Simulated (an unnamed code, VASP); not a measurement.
**Fe: VASP beside the unnamed code**

```xyz
1
Lattice="2.3678 0.0000 0.0000 0.0000 2.3678 0.0000 0.0000 0.0000 2.3678" Properties=species:S:1:pos:R:3 pbc="T T T"
Fe    0.0000    0.0000    0.0000
```

Alike in both runs: task electric field gradients; functional PBE; k mesh 14 × 14 × 14; occupations fermi-dirac, width 0.03 eV; collinear spin.

|  | VASP | unnamed code |
| --- | --- | --- |
| version | VASP 6.6.1 | unnamed code |
| potentials or method | VASP PAW PBE potentials, release 64 (Fe) | PAW with the unnamed code's default frozen-core files, scalar-relativistic |
| plane-wave cutoff (eV) | 520 | 420 |
| valence electrons in the cell | 8 | 16 |

```tsv
	VASP	unnamed code	unnamed code less VASP
pressure (GPa)	0.5	0.9	+0.46
net moment per atom (μB)	2.45	2.45	-0.003
size of the moment on the site where the two differ most (μB)	2.44	2.42	-0.019
```

Site moments also hang on the region over which each program counts them. VASP's potentials hold 8 valence electrons a cell and the unnamed code's 16, so a difference there can come from the potentials and not from the codes.
